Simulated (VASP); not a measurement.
# CeO2: single point with PBEsol+U

Crystal: CeO2.

```
Ce O
1.0
     0.00000    2.70591    2.70591
     2.70591    0.00000    2.70591
     2.70591    2.70591    0.00000
Ce O
1 2
Direct
  0.00000 0.00000 0.00000
  0.25000 0.25000 0.25000
  0.75000 0.75000 0.75000
```

| Property | Result |
| --- | --- |
| Program | VASP 6.6.1 |
| Task | single point |
| Functional | PBEsol |
| Potentials or basis | VASP PAW PBE potentials, release 64 (Ce, O) |
| Cutoff | 600 eV |
| k mesh | 8 × 8 × 8 |
| Occupations | gaussian, width 0.02 eV |
| Spin | no spin polarisation |
| Hubbard terms | Ce f U = 6.0 eV |
| Dipole correction | no |
| Further INCAR settings | ALGO = Normal; EDIFF = 1e-06; NBANDS = 19 |

```yaml
Pressure: 4.2 GPa
Band_gap_on_the_k_mesh: 2.54 eV (least direct gap 2.78 eV)
```

Levels at points of the mesh, in eV from the valence-band top:
```
           k point  band 9  band 10  band 11  band 12  band 13  band 14  band 15  band 16
(0.00, 0.00, 0.00)   -4.15    -0.47    -0.47    -0.47     2.74     3.12     3.12     3.12
(0.50, 0.00, 0.00)   -1.37    -1.37    -0.75    -0.75     2.54     2.93     2.93     3.13
(0.50, 0.50, 0.00)   -1.30    -0.95    -0.95    -0.50     2.83     2.84     2.84     2.99
```

Eigenvalues of the final occupation matrices:
```csv
site,spin,trace,eigenvalues
site 1 f,1,0.34,0.03 0.03 0.03 0.04 0.04 0.04 0.13
site 1 f,2,0.34,0.03 0.03 0.03 0.04 0.04 0.04 0.13
```

It took 51 s on 1 thread of Intel Xeon 8481C, with other jobs on the host, peak memory 0.2 GiB.

Caveat: the cell stands under pressure; the PAW data sets were made with another functional, which shifts forces and pressure a little; spin-orbit coupling is left out, which moves the levels of the heavy elements. A k mesh can miss the band edges.
